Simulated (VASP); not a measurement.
Input of a VASP 6.6.1 run:

INCAR

```
ALGO = Fast ; EDIFF = 1E-6
ENCUT = 520 ; GGA = PE
ISIF = 2 ; ISMEAR = 0
ISPIN = 2 ; KPAR = 4
LASPH = T ; LCHARG = F
LMAXMIX = 4 ; LORBIT = 11
LREAL = Auto ; LWAVE = F
MAGMOM = 0 0 0 2.98 2.98 2.73 2.73 2.7 2.56 2.56 2.46 2.7 0 0 0 ; NBANDS = 65
NELM = 150 ; PREC = Accurate
SIGMA = 0.1
```

File KPOINTS:

```
k-points
0
Gamma
  10 10 2
```

POSCAR

```
MgFe3O
1.0
    2.9343334877      0.0000000000      0.0000000000
    0.0000000000      2.9343334877      0.0000000000
    0.0000000000      0.0000000000     19.4585187221
Mg Fe O
3 9 3
Direct
    0.0000000000      0.0000000000      0.1135396437
    0.5000000000      0.5000000000      0.0000000000
    0.0000000000      0.0000000000      0.8864603563
    0.5000000000      0.5000000000      0.2207373922
    0.5000000000      0.5000000000      0.7792626078
    0.0000000000      0.0000000000      0.7140424864
    0.0000000000      0.0000000000      0.2859575136
    0.5000000000      0.5000000000      0.3588966842
    0.0000000000      0.0000000000      0.4295489955
    0.0000000000      0.0000000000      0.5704510045
    0.5000000000      0.5000000000      0.5000000000
    0.5000000000      0.5000000000      0.6411033158
    0.5000000000      0.5000000000      0.1102626459
    0.0000000000      0.0000000000      0.0000000000
    0.5000000000      0.5000000000      0.8897373541
```

Potentials or basis: VASP PAW PBE potentials, release 64 (Mg, Fe, O).

Command:

```console
$ cat potpaw_PBE.64/Mg/POTCAR potpaw_PBE.64/Fe/POTCAR potpaw_PBE.64/O/POTCAR > POTCAR
$ mpirun -np 4 vasp_std > vasp.out
```

(1) What does it give for the pressure?

(2) Estimate the largest force.

(3) Estimate the site moments.

(4) Estimate the net moment.

Answers

(1) -0.2 GPa.

(2) 0.028 eV/Å.

(3) Mg -0.01, +0.00 (each value once); Fe +2.79, +2.47, +2.37, +2.32 (each value once); O +0.03, +0.00 (each value once) μB.

(4) 22.57 μB per cell.

Caveat: the run started ferromagnetic, and an antiferromagnetic order may lie lower in energy.

The PBE single point behind this (15 atoms in its input) took 41 min (wall time) on 4 MPI ranks of virtual AMD Turin. The host was shared, so the time is rough.
